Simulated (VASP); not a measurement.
# CdS (F-43m) in VASP: relaxation of the atoms with LDA

Aim: the relaxation of the atoms of CdS with LDA.

Everything below comes from runs of VASP 6.6.1. Logs are shortened: lines on timing, memory, paths and dates and some standing lists are left out, and cuts for length are marked.

### 1 The cell of the first run

The structure is cubic, space group F-43m (No. 216). Conventional cell: a = 5.700 Å, b = 5.700 Å, c = 5.700 Å, α = 90.00°, β = 90.00°, γ = 90.00°. Within 3.3 Å of Cd (site symmetry -43m) lie 4 S at 2.47 Å. S (site symmetry -43m) has 4 Cd at 2.47 Å within 3.3 Å.

### 2 Relaxation of the atoms, LDA (strained cell)

The input, INCAR:

```
SYSTEM = CdS
  ALGO = Normal
  EDIFF = 1E-7
  EDIFFG = -0.002
  ENCUT = 450
  GGA = CA
  GGA_COMPAT = .False.
  IBRION = 2
  ISIF = 2
  ISMEAR = 0
  LASPH = .True.
  LCHARG = .False.
  LREAL = .False.
  LWAVE = .False.
  NELM = 120
  NELMIN = 4
  NSW = 60
  PREC = Accurate
  SIGMA = 0.02
```

The input, KPOINTS:

```
k-points
0
Gamma
  8 8 8
  0 0 0
```

The input, POSCAR:

```
CdS
1.0
    0.0000000000      2.8498220496      2.8498220496
    2.8498220496      0.0000000000      2.8498220496
    2.8498220496      2.8498220496      0.0000000000
Cd S
1 1
Direct
    0.0000000000      0.0000000000      0.0000000000
    0.2500000000      0.2500000000      0.2500000000
```

Potentials or basis: VASP PAW LDA potentials, release 64 (Cd, S).

Command:

```bash
cat potpaw_LDA.64/Cd/POTCAR potpaw_LDA.64/S/POTCAR > POTCAR
mpirun -np 1 vasp_std > vasp.out
```

OUTCAR:

```text
SYSTEM = CdS
   EDIFF = 1E-7
   EDIFFG = -0.002
   ENCUT = 450
   GGA = CA
   IBRION = 2
   ISIF = 2
   ISMEAR = 0
   LASPH = .True.
   LREAL = .False.
   NELM = 120
   NELMIN = 4
   NSW = 60
   PREC = Accurate

 ion  position               nearest neighbor table
   1  0.000  0.000  0.000-   2 2.47   2 2.47   2 2.47   2 2.47
   2  0.250  0.250  0.250-   1 2.47   1 2.47   1 2.47   1 2.47

  LATTYP: Found a face centered cubic cell.
 ALAT       =     5.6996440992

  Lattice vectors:

 A1 = (   0.0000000000,   2.8498220496,   2.8498220496)
 A2 = (   2.8498220496,   0.0000000000,   2.8498220496)
 A3 = (   2.8498220496,   2.8498220496,   0.0000000000)

Analysis of symmetry for initial positions (statically):
=====================================================================
 Subroutine PRICEL returns:
 Original cell was already a primitive cell.

 Routine SETGRP: Setting up the symmetry group for a
 face centered cubic supercell.

 Subroutine GETGRP returns: Found 24 space group operations
 (whereof 24 operations were pure point group operations)
 out of a pool of 48 trial point group operations.

The static configuration has the point symmetry T_d .

Analysis of symmetry for dynamics (positions and initial velocities):
=====================================================================
 Subroutine PRICEL returns:
 Original cell was already a primitive cell.

 Routine SETGRP: Setting up the symmetry group for a
 face centered cubic supercell.

 Subroutine GETGRP returns: Found 24 space group operations
 (whereof 24 operations were pure point group operations)
 out of a pool of 48 trial point group operations.

The dynamic configuration has the point symmetry T_d .

 Subroutine INISYM returns: Found 24 space group operations
 (whereof 24 operations are pure point group operations),
 and found     1 'primitive' translations

----------------------------------------------------------------------------------------

                                     Primitive cell

  volume of cell :      46.2896

  direct lattice vectors                    reciprocal lattice vectors
     0.000000000  2.849822050  2.849822050    -0.175449551  0.175449551  0.175449551
     2.849822050  0.000000000  2.849822050     0.175449551 -0.175449551  0.175449551
     2.849822050  2.849822050  0.000000000     0.175449551  0.175449551 -0.175449551

  length of vectors
     4.030256993  4.030256993  4.030256993     0.303887537  0.303887537  0.303887537

  position of ions in fractional coordinates (direct lattice)
     0.000000000  0.000000000  0.000000000
[... 91 lines left out ...]
   EMIN   =  10.00;   EMAX   =-10.00  energy-range for DOS
   EFERMI =   0.00;   METHOD = LEGACY
   ISMEAR =     0;   SIGMA  =   0.02  broadening in eV -4-tet -1-fermi 0-gaus
   EFERMI_NEDOS =   21; number of points for ismear=-14 and -15
   IALGO  =     38    algorithm
   IMIX   =      4    mixing-type and parameters
     AMIX     =   0.40;   BMIX     =  1.00
     AMIX_MAG =   1.60;   BMIX_MAG =  1.00
  volume/ion in A,a.u.               =      23.14       156.19
  Fermi-wavevector in a.u.,A,eV,Ry     =   1.194918  2.258067 19.426777  1.427828
  Thomas-Fermi vector in A             =   2.330896
   LORBIT       =      0    0 simple, 1 ext, 2 COOP (PROOUT), +10 PAW based schemes
   GGA     = CA    functional components
   LHFCALC =     F    Hartree Fock is set to
   AEXX    =    0.0000 exact exchange contribution
   IVDW    =     0    specifies the selected vdW correction
   LEPSILON=     F    determine dielectric tensor
   LRPA    =     F    only Hartree local field effects (RPA)
 conjugate gradient relaxation of ions
 non-spin polarized calculation
 Gauss-broadening in eV      SIGMA  =   0.02
  energy-cutoff  :      450.00
  volume of cell :       46.29
 maximum number of plane-waves:      1018
   NGX = 13   NGY = 13   NGZ = 13

 number of electron      18.0000007 magnetization

 Free energy of the ion-electron system (eV)
  ---------------------------------------------------
  ext. energy  EPLUGINS =         0.00000000
  ---------------------------------------------------
  free energy    TOTEN  =        -7.39123509 eV

  energy without entropy =       -7.39123509  energy(sigma->0) =       -7.39123509

 E-fermi :   1.8965     XC(G=0):  -9.9049

 val. band max:        1.7649867280   @ k =   0.0000   0.0000   0.0000
 cond. band min:       2.8045367456   @ k =   0.0000   0.0000   0.0000
 fundamental gap:      1.0395500176
 Fermi energy:         1.8964906118

 k-point     1 :       0.0000    0.0000    0.0000
  band No.  band energies     occupation
      1     -11.0499      2.00000
      2      -6.3075      2.00000
      3      -6.3075      2.00000
      4      -6.3075      2.00000
      5      -5.7221      2.00000
      6      -5.7221      2.00000
      7       1.7650      2.00000
      8       1.7650      2.00000
      9       1.7650      2.00000
     10       2.8045      0.00000
     11       8.0986      0.00000
     12       8.0986      0.00000
     13       8.0986      0.00000
[... 354 lines left out ...]
  band No.  band energies     occupation
      1     -10.4591      2.00000
      2      -6.1162      2.00000
      3      -6.0651      2.00000
      4      -5.7614      2.00000
      5      -5.6909      2.00000
      6      -5.1299      2.00000
      7      -2.8609      2.00000
      8      -0.4603      2.00000
      9       0.3425      2.00000
     10       6.1473      0.00000
     11       7.3367      0.00000
     12       8.9392      0.00000
     13      10.0816      0.00000

 [... further k-points ...]

------------------------ aborting loop because EDIFF is reached ----------------------------------------

  FORCE on cell =-STRESS in cart. coord.  units (eV):
  Direction    XX          YY          ZZ          XY          YZ          ZX
  --------------------------------------------------------------------------------------
  -------------------------------------------------------------------------------------
  Total        0.7656764      0.7656764      0.7656764      0.0000000      0.0000000      0.0000000
  in kB       26.5016333     26.5016333     26.5016333      0.0000000      0.0000000      0.0000000
  external PRESSURE =      26.5016333 kB  Pullay stress =       0.0000000 kB

 VOLUME and BASIS-vectors are now :
 -----------------------------------------------------------------------------
  energy-cutoff  :      450.00
  volume of cell :       46.29
      direct lattice vectors                 reciprocal lattice vectors
     0.000000000  2.849822050  2.849822050    -0.175449551  0.175449551  0.175449551
     2.849822050  0.000000000  2.849822050     0.175449551 -0.175449551  0.175449551
     2.849822050  2.849822050  0.000000000     0.175449551  0.175449551 -0.175449551

 POSITION                                       TOTAL-FORCE (eV/Angst)
 -----------------------------------------------------------------------------------
      0.00000      0.00000      0.00000         0.000000      0.000000      0.000000
      1.42491      1.42491      1.42491        -0.000000     -0.000000     -0.000000
 -----------------------------------------------------------------------------------
    total drift:                                0.000000      0.000000      0.000000

  FREE ENERGIE OF THE ION-ELECTRON SYSTEM (eV)
  ---------------------------------------------------
  free  energy   TOTEN  =        -7.3912350933 eV

  energy  without entropy=       -7.3912350933  energy(sigma->0) =       -7.39123509

 reached required accuracy - stopping structural energy minimisation
```

It took 11 s on 1 thread of Intel Xeon (Emerald Rapids), shared host; peak memory 0.14 GiB.

Results:

* Free energy: -7.3912 eV
* Pressure after relaxing: 2.7 GPa
* Band gap on the k mesh: 1.04 eV

Final structure:
```
CELL_PARAMETERS angstrom
0.00000 2.84982 2.84982
2.84982 0.00000 2.84982
2.84982 2.84982 0.00000
ATOMIC_POSITIONS crystal
Cd 0.00000 0.00000 0.00000
S 0.25000 0.25000 0.25000
```

Levels at points of the mesh, in eV from the valence-band top:
| k point | band 6 | band 7 | band 8 | band 9 | band 10 | band 11 | band 12 | band 13 |
| --- | --- | --- | --- | --- | --- | --- | --- | --- |
| (0.00, 0.00, 0.00) | -7.49 | 0.00 | 0.00 | 0.00 | 1.04 | 6.33 | 6.33 | 6.33 |
| (0.50, 0.00, 0.00) | -7.04 | -4.97 | -0.88 | -0.88 | 2.88 | 6.84 | 6.84 | 7.42 |
| (0.50, 0.50, 0.00) | -6.97 | -4.37 | -2.18 | -2.18 | 3.19 | 4.23 | 9.27 | 10.96 |

Caveat: the cell differs from its parent crystal (strained cell); the relaxation stopped at its first step, so nothing moved.
